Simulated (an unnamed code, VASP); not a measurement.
Two plane-wave programs on SnS2

Contents of INCAR:

```
ALGO = Normal
EDIFF = 1E-7
EDIFFG = -0.02
ENCUT = 450
GGA = PE
GGA_COMPAT = False
IBRION = 2
ISIF = 2
ISMEAR = -1
LASPH = True
LCHARG = False
LREAL = False
LWAVE = False
NELM = 120
NELMIN = 4
NSW = 80
PREC = Accurate
SIGMA = 0.02
```

The input KPOINTS:

```
k-points
0
Gamma
  14 14 8
```

File POSCAR:

```
SnS2
1.0
    3.6050000000      0.0000000000      0.0000000000
   -1.8025000000      3.1220215806      0.0000000000
    0.0000000000      0.0000000000      5.4600000000
Sn S
1 2
Direct
    0.0000000000      0.0000000000      0.0000000000
    0.6666666667      0.3333333333      0.7290000000
    0.3333333333      0.6666666667      0.2710000000
```

Input for the unnamed code:

```yaml
crystal:
  lattice:
    - [3.605, 0.0, 0.0]
    - [-1.8025, 3.1220215806, 0.0]
    - [0.0, 0.0, 5.46]
  atoms:
    - { symbol: Sn, position: [0.0, 0.0, 0.0] }
    - { symbol: S, position: [0.6666666667, 0.3333333333, 0.729] }
    - { symbol: S, position: [0.3333333333, 0.6666666667, 0.271] }
kpoints:
  mp_grid: { grid: [14, 14, 8] }
scf:
  occupations: { method: fermi_dirac, width: 0.02 }
hamiltonian:
  xc: pbe
  pseudopotentials: { kind: paw, frozen_core: stored }
output:
  forces: true
  stress: true
  populations: true
  efg: { quadrupole_moments_barn: { Sn: -0.132, S: -0.0694 } }
relax:
  f_tol: 0.02
  max_steps: 60
```

Alike in both runs: task relaxation of the atoms; functional PBE; k mesh 14 × 14 × 8; occupations fermi-dirac, width 0.02 eV; no spin polarisation.

```csv
,VASP,unnamed code
version,VASP 6.6.1,unnamed code
potentials or method,"VASP PAW PBE potentials, release 64 (Sn_d, S)","plane-wave PAW, scalar-relativistic"
plane-wave cutoff (eV),450,420
valence electrons in the cell,26,26
```

|  | VASP | unnamed code | unnamed code less VASP |
| --- | --- | --- | --- |
| gap on the k mesh at the Fermi level, each at its own relaxed structure (eV) | 0.98 | 0.96 | -0.022 |

The unnamed code's warnings: stress scf threshold loose.

Noted on VASP's run: the relaxation stopped at its first step, so nothing moved.

Cost of the runs:

|  | unnamed code | VASP |
| --- | --- | --- |
| wall time | 110 s | not given |
| run on | 1 thread | 1 core |
| processor | Intel Xeon at 2.5 GHz (Skylake/Cascade Lake) | virtual AMD Turin |
| launch command | `dft run input.yaml --threads 1 --pin off --max-ram 3072MiB --backend cpu --events-out ev --progress --plain --runs-dir out` | `mpirun -np 1 vasp_std > vasp.out` |

Each time is that of a single run on a host shared with other jobs, which can slow it. The unnamed code's time covers its whole relaxation, of 5 steps. The unnamed code was a development build. These times show the scale of the cost.
